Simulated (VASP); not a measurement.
# SnSe (Fm-3m) in VASP: a series of runs, part 2 of 2

VASP 6.6.1.

**5. Single point, PBE-based screened hybrid with 25 % exact exchange**

POSCAR

```
SnSe
1.0
    0.0000000000      3.0100000000      3.0100000000
    3.0100000000      0.0000000000      3.0100000000
    3.0100000000      3.0100000000      0.0000000000
Sn Se
1 1
Direct
    0.0000000000      0.0000000000      0.0000000000
    0.5000000000      0.5000000000      0.5000000000
```

INCAR.step1

```
SYSTEM = SnSe
PREC = Accurate
ENCUT = 520
EDIFF = 1E-5
ISMEAR = -1
SIGMA = 0.05
LREAL = .False.
LASPH = .True.
NELM = 60
ALGO = Normal
ISIF = 2
LWAVE = .True.
GGA = PE
NBANDS = 17
```

INCAR.step2

```
SYSTEM = SnSe
PREC = Accurate
ENCUT = 520
EDIFF = 1E-6
ISMEAR = -1
SIGMA = 0.05
LREAL = .False.
LASPH = .True.
NELM = 60
ALGO = Normal
ISIF = 2
LWAVE = .False.
LCHARG = .True.
GGA = PE
LHFCALC = .True.
AEXX = 0.25
HFSCREEN = 0.15
PRECFOCK = Normal
LELF = .True.
LVHAR = .True.
ISTART = 1
NBANDS = 17
```

KPOINTS

```
regular mesh
0
Gamma
  4 4 4
  0 0 0
```

Potentials or basis: VASP PAW PBE potentials, release 64 (Sn_d, Se).

The run is started by

```bash
$ cat potpaw_PBE.64/Sn_d/POTCAR potpaw_PBE.64/Se/POTCAR > POTCAR
$ cp INCAR.step1 INCAR
$ mpirun -np 1 vasp_std > vasp.out
$ cp INCAR.step2 INCAR
$ mpirun -np 1 vasp_std > vasp.out
```

OUTCAR:

```text
SYSTEM = SnSe
   PREC = Accurate
   ENCUT = 520
   EDIFF = 1E-6
   ISMEAR = -1
   LREAL = .False.
   LASPH = .True.
   NELM = 60
   ISIF = 2
   GGA = PE
   LHFCALC = .True.
   AEXX = 0.25
   HFSCREEN = 0.15
   PRECFOCK = Normal
   ISTART = 1

 ion  position               nearest neighbor table
   1  0.000  0.000  0.000-   2 3.01   2 3.01   2 3.01   2 3.01   2 3.01   2 3.01
   2  0.500  0.500  0.500-   1 3.01   1 3.01   1 3.01   1 3.01   1 3.01   1 3.01

  LATTYP: Found a face centered cubic cell.
 ALAT       =     6.0200000000

  Lattice vectors:

 A1 = (   0.0000000000,   3.0100000000,   3.0100000000)
 A2 = (   3.0100000000,   0.0000000000,   3.0100000000)
 A3 = (   3.0100000000,   3.0100000000,   0.0000000000)

Analysis of symmetry for initial positions (statically):
=====================================================================
 Subroutine PRICEL returns:
 Original cell was already a primitive cell.

 Routine SETGRP: Setting up the symmetry group for a
 face centered cubic supercell.

 Subroutine GETGRP returns: Found 48 space group operations
 (whereof 48 operations were pure point group operations)
 out of a pool of 48 trial point group operations.

The static configuration has the point symmetry O_h .

Analysis of symmetry for dynamics (positions and initial velocities):
=====================================================================
 Subroutine PRICEL returns:
 Original cell was already a primitive cell.

 Routine SETGRP: Setting up the symmetry group for a
 face centered cubic supercell.

 Subroutine GETGRP returns: Found 48 space group operations
 (whereof 48 operations were pure point group operations)
 out of a pool of 48 trial point group operations.

The dynamic configuration has the point symmetry O_h .

[... 103 lines left out ...]
  Fermi-wavevector in a.u.,A,eV,Ry     =   1.171768  2.214321 18.681350  1.373040
  Thomas-Fermi vector in A             =   2.308207
   LORBIT       =      0    0 simple, 1 ext, 2 COOP (PROOUT), +10 PAW based schemes
   GGA     = PE    functional components
   LHFCALC =     T    Hartree Fock is set to
   PRECFOCK=normal    Normal, Fast or Accurate (Low or Medium for compatibility)
   ENCUT4O =  -1.0   cutoff for four orbital integrals eV
   NKREDX  =     1    reduce k-point grid by
   NKREDY  =     1    reduce k-point grid by
   NKREDZ  =     1    reduce k-point grid by
   AEXX    =    0.2500 exact exchange contribution
   HFSCREEN=    0.1500 screening length (either q_TF or 0.3 A-1)
   HFSCREENC=   0.1500 screening length for correlation (either q_TF or 0.3 A-1)
   ENCUTFOCK=  -1.0 apply spherical cutoff to Coloumb kernel
   IVDW    =     0    specifies the selected vdW correction
   LEPSILON=     F    determine dielectric tensor
   LRPA    =     F    only Hartree local field effects (RPA)
 non-spin polarized calculation
  energy-cutoff  :      520.00
  volume of cell :       54.54
 maximum number of plane-waves:      1480
  NGX = 24; NGY = 24; NGZ = 24

 number of electron      20.0000005 magnetization

 Free energy of the ion-electron system (eV)
  ---------------------------------------------------
  ext. energy  EPLUGINS =         0.00000000
  ---------------------------------------------------
  free energy    TOTEN  =       -10.02733786 eV

  energy without entropy =      -10.02689878  energy(sigma->0) =      -10.02711832

 E-fermi :   5.8348     XC(G=0):  -7.9234

 val. band max:        5.5767102491   @ k =   0.5000   0.0000   0.0000
 cond. band min:       6.0929046885   @ k =   0.5000   0.0000   0.0000
 fundamental gap:      0.5161944394
 Fermi energy:         5.8348074639

 k-point     1 :       0.0000    0.0000    0.0000
  band No.  band energies     occupation
      1     -18.6699      2.00000
      2     -18.6699      2.00000
      3     -18.6634      2.00000
      4     -18.6634      2.00000
      5     -18.6634      2.00000
      6     -10.2114      2.00000
[... 137 lines left out ...]
      4     -18.6582      2.00000
      5     -18.6458      2.00000
      6      -8.8268      2.00000
[... 9 lines left out ...]
     16      17.5999      0.00000
     17      19.1366      0.00000

------------------------ aborting loop because EDIFF is reached ----------------------------------------

  FORCE on cell =-STRESS in cart. coord.  units (eV):
  Direction    XX          YY          ZZ          XY          YZ          ZX
  --------------------------------------------------------------------------------------
  -------------------------------------------------------------------------------------
  Total       -0.6759883     -0.6759883     -0.6759883      0.0000000     -0.0000000     -0.0000000
  in kB      -19.8573047    -19.8573047    -19.8573047      0.0000000     -0.0000000     -0.0000000
  external PRESSURE =     -19.8573047 kB  Pullay stress =       0.0000000 kB

 VOLUME and BASIS-vectors are now :
 -----------------------------------------------------------------------------
  energy-cutoff  :      520.00
  volume of cell :       54.54
      direct lattice vectors                 reciprocal lattice vectors
     0.000000000  3.010000000  3.010000000    -0.166112957  0.166112957  0.166112957
     3.010000000  0.000000000  3.010000000     0.166112957 -0.166112957  0.166112957
     3.010000000  3.010000000  0.000000000     0.166112957  0.166112957 -0.166112957

 POSITION                                       TOTAL-FORCE (eV/Angst)
 -----------------------------------------------------------------------------------
      0.00000      0.00000      0.00000         0.000000      0.000000      0.000000
      3.01000      3.01000      3.01000        -0.000000     -0.000000      0.000000
 -----------------------------------------------------------------------------------
    total drift:                                0.000000      0.000002     -0.000002

  FREE ENERGIE OF THE ION-ELECTRON SYSTEM (eV)
  ---------------------------------------------------
  free  energy   TOTEN  =       -10.0273378584 eV

  energy  without entropy=      -10.0268987782  energy(sigma->0) =      -10.02711832
```

OUTCAR.step1:

```text
SYSTEM = SnSe
   PREC = Accurate
   ENCUT = 520
   EDIFF = 1E-5
   ISMEAR = -1
   LREAL = .False.
[... 362 lines left out ...]
      0.00000      0.00000      0.00000        -0.000000     -0.000000      0.000000
      3.01000      3.01000      3.01000         0.000000      0.000000     -0.000000
 -----------------------------------------------------------------------------------
    total drift:                                0.000000     -0.000000     -0.000000

  FREE ENERGIE OF THE ION-ELECTRON SYSTEM (eV)
  ---------------------------------------------------
  free  energy   TOTEN  =        -8.2659975113 eV

  energy  without entropy=       -8.2657110679  energy(sigma->0) =       -8.26585429
```

Run time: 4.8 min. Hardware: 1 thread of Intel Xeon 6975P-C (Granite Rapids), shared host; peak memory 0.28 GiB.

Results:

```
Free energy            : -10.0273 eV
Pressure               : -2.0 GPa
Band gap on the k mesh : 0.52 eV
```

Caveat: the k points lie up to 0.45 Å⁻¹ apart; the PAW data sets were made with another functional, which shifts forces and pressure a little; spin-orbit coupling is left out, which moves the levels of the heavy elements. A k mesh can miss the band edges.

**6. The runs side by side**

```tsv
level	share of exact exchange	screening parameter	gap on the mesh (eV)	pressure (GPa)
PBE-based screened hybrid with 40 % exact exchange	0.4	0.2 1/Å	0.39	-2.6
PBE-based screened hybrid with 50 % exact exchange	0.5	0.2 1/Å	0.32	-3.1
PBE-based screened hybrid with 25 % exact exchange	0.25	0.1 1/Å	0.65	-2.2
PBE-based screened hybrid with 25 % exact exchange	0.25	0.15 1/Å	0.52	-2.0
```

Alike in all rows: task single point; potentials or basis VASP PAW PBE potentials, release 64 (Sn_d, Se); no spin polarisation; cell as given; k mesh 4 × 4 × 4; cutoff (eV) 520; smearing fermi-dirac 0.05 eV.

Caveats: all runs use coarse meshes; the PAW data sets were made with another functional, which shifts forces and pressure a little; spin-orbit coupling is left out, which moves the levels of the heavy elements.

Absolute energies hang on the potentials; compare differences alone.
